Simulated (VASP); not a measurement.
# FeO (Fm-3m) in VASP: notebook, part 2 of 2

VASP 6.6.1. The steps go on from the part before.

**3. Single point, PBEsol+U, collinear spin, ferromagnetic start**

This run uses another cell than the first one, of 10.21 Å³/atom.

File INCAR:

```
  PREC = Accurate
  ENCUT = 600
  EDIFF = 1E-6
  ISMEAR = -1
  SIGMA = 0.02
  LREAL = F
  LASPH = T
  NELM = 200
  ALGO = Normal
  ISIF = 2
  LWAVE = F
  LCHARG = F
  ISPIN = 2
  MAGMOM = 4 0
  LORBIT = 11
  LMAXMIX = 4
  LDAU = T
  LDAUTYPE = 2
  LDAUL = 2 -1
  LDAUU = 4 0
  LDAUJ = 0 0
  LDAUPRINT = 1
  GGA = PS
  NBANDS = 18
  GGA_COMPAT = F
```

File KPOINTS:

```
Automatic mesh
0
Gamma
  9 9 9
```

File POSCAR:

```
FeO
1.0
    0.0000000000      2.1696745882      2.1696745882
    2.1696745882      0.0000000000      2.1696745882
    2.1696745882      2.1696745882      0.0000000000
Fe O
1 1
Direct
    0.0000000000      0.0000000000      0.0000000000
    0.5000000000      0.5000000000      0.5000000000
```

Potentials or basis: VASP PAW PBE potentials, release 64 (Fe, O).

Run with:

```bash
$ cat potpaw_PBE.64/Fe/POTCAR potpaw_PBE.64/O/POTCAR > POTCAR
$ mpirun -np 1 vasp_std > vasp.out
```

OUTCAR:

```text
PREC = Accurate
   ENCUT = 600
   EDIFF = 1E-6
   ISMEAR = -1
   LREAL = F
   LASPH = T
   NELM = 200
   ISIF = 2
   ISPIN = 2
   LORBIT = 11
   GGA = PS

 ion  position               nearest neighbor table
   1  0.000  0.000  0.000-   2 2.17   2 2.17   2 2.17   2 2.17   2 2.17   2 2.17
   2  0.500  0.500  0.500-   1 2.17   1 2.17   1 2.17   1 2.17   1 2.17   1 2.17

  LATTYP: Found a face centered cubic cell.
 ALAT       =     4.3393491764

  Lattice vectors:

[... 1259 lines left out ...]
  in kB     -118.9736034   -118.9736034   -118.9736034     -0.0000000      0.0000000      0.0000000
  external PRESSURE =    -118.9736034 kB  Pullay stress =       0.0000000 kB

 VOLUME and BASIS-vectors are now :
 -----------------------------------------------------------------------------
  energy-cutoff  :      600.00
  volume of cell :       20.43
      direct lattice vectors                 reciprocal lattice vectors
     0.000000000  2.169674588  2.169674588    -0.230449305  0.230449305  0.230449305
     2.169674588  0.000000000  2.169674588     0.230449305 -0.230449305  0.230449305
     2.169674588  2.169674588  0.000000000     0.230449305  0.230449305 -0.230449305

 POSITION                                       TOTAL-FORCE (eV/Angst)
 -----------------------------------------------------------------------------------
      0.00000      0.00000      0.00000        -0.000000     -0.000000     -0.000000
      2.16967      2.16967      2.16967         0.000000      0.000000      0.000000
 -----------------------------------------------------------------------------------
    total drift:                                0.000000      0.000000      0.000000

  FREE ENERGIE OF THE ION-ELECTRON SYSTEM (eV)
  ---------------------------------------------------
  free  energy   TOTEN  =       -13.8338344860 eV

  energy  without entropy=      -13.8316299779  energy(sigma->0) =      -13.83273223

 total charge

# of ion       s       p       d       tot
------------------------------------------
    1        0.293   0.359   6.061   6.713
    2        1.544   3.428   0.000   4.972
--------------------------------------------------
tot          1.837   3.787   6.061  11.684

 magnetization (x)

# of ion       s       p       d       tot
------------------------------------------
    1        0.025   0.019   3.764   3.809
    2        0.022   0.182   0.000   0.203
--------------------------------------------------
tot          0.047   0.201   3.764   4.013
```

OSZICAR:

```text
N       E                     dE             d eps       ncg     rms          rms(c)
DAV:   1     0.795882800416E+02    0.79588E+02   -0.78859E+03  2704   0.107E+03
DAV:   2    -0.108786121065E+02   -0.90467E+02   -0.75899E+02  2628   0.219E+02
DAV:   3    -0.164282906846E+02   -0.55497E+01   -0.54818E+01  2898   0.586E+01
DAV:   4    -0.164694657540E+02   -0.41175E-01   -0.41156E-01  2954   0.486E+00
DAV:   5    -0.164697016561E+02   -0.23590E-03   -0.23589E-03  3034   0.377E-01    0.163E+01
DAV:   6    -0.142063278139E+02    0.22634E+01   -0.14607E+01  3274   0.613E+01    0.234E+01
DAV:   7    -0.138577302203E+02    0.34860E+00   -0.14370E+00  2974   0.249E+01    0.111E+01
DAV:   8    -0.138495160560E+02    0.82142E-02   -0.18557E-01  3082   0.375E+00    0.565E+00
DAV:   9    -0.138334926522E+02    0.16023E-01   -0.17218E-02  2912   0.128E+00    0.740E-01
DAV:  10    -0.138337113247E+02   -0.21867E-03   -0.35900E-03  3450   0.632E-01    0.956E-02
DAV:  11    -0.138337966280E+02   -0.85303E-04   -0.23662E-04  3048   0.166E-01    0.670E-02
DAV:  12    -0.138338248003E+02   -0.28172E-04   -0.12101E-05  2940   0.446E-02    0.231E-02
DAV:  13    -0.138338331904E+02   -0.83902E-05   -0.51279E-06  3188   0.217E-02    0.112E-02
DAV:  14    -0.138338344279E+02   -0.12375E-05   -0.14563E-06  2346   0.101E-02    0.355E-03
DAV:  15    -0.138338344860E+02   -0.58140E-07   -0.54741E-08  1420   0.223E-03
   1 F= -.13833834E+02 E0= -.13832732E+02  d E =-.220451E-02  mag=     4.0028
```

stdout:

```text
POSCAR found type information on POSCAR FeO
 POSCAR found :  2 types and       2 ions
 scaLAPACK will be used
 -----------------------------------------------------------------------------
|                                                                             |
|                                                                             |
|     You enforced a specific xc type in the INCAR file but a different       |
|     I HOPE YOU KNOW WHAT YOU ARE DOING!                                     |
|                                                                             |
 -----------------------------------------------------------------------------

 LDA part: xc-table for (Slater+PW92), standard interpolation
 POSCAR, INCAR and KPOINTS ok, starting setup
 FFT: planning ... GRIDC
 FFT: planning ... GRID_SOFT
 FFT: planning ... GRID
 WAVECAR not read
 entering main loop
```

Run time: 61 s. Hardware: 1 thread of Intel Xeon 8481C, shared host; peak memory 0.19 GiB.

What came out:

* Free energy: -13.8338 eV
* Pressure: -11.9 GPa
* Band gap on the k mesh: zero (filled and empty bands overlap)
* Net moment: 4.00 μB per cell
* Site moments: Fe +3.81; O +0.20 μB
* Valence electrons inside the program's atomic spheres: Fe 6.71; O 4.97

Eigenvalues of the final occupation matrices:
```
    site  spin  trace               eigenvalues
site 1 d     1   4.93  0.97 0.97 0.97 1.01 1.01
site 1 d     2   1.16  0.11 0.11 0.31 0.31 0.31
```

Caveat: the cell stands under tension; the PAW data sets were made with another functional, which shifts forces and pressure a little; a cell with one magnetic atom can't hold antiferromagnetic order, which such compounds often take.
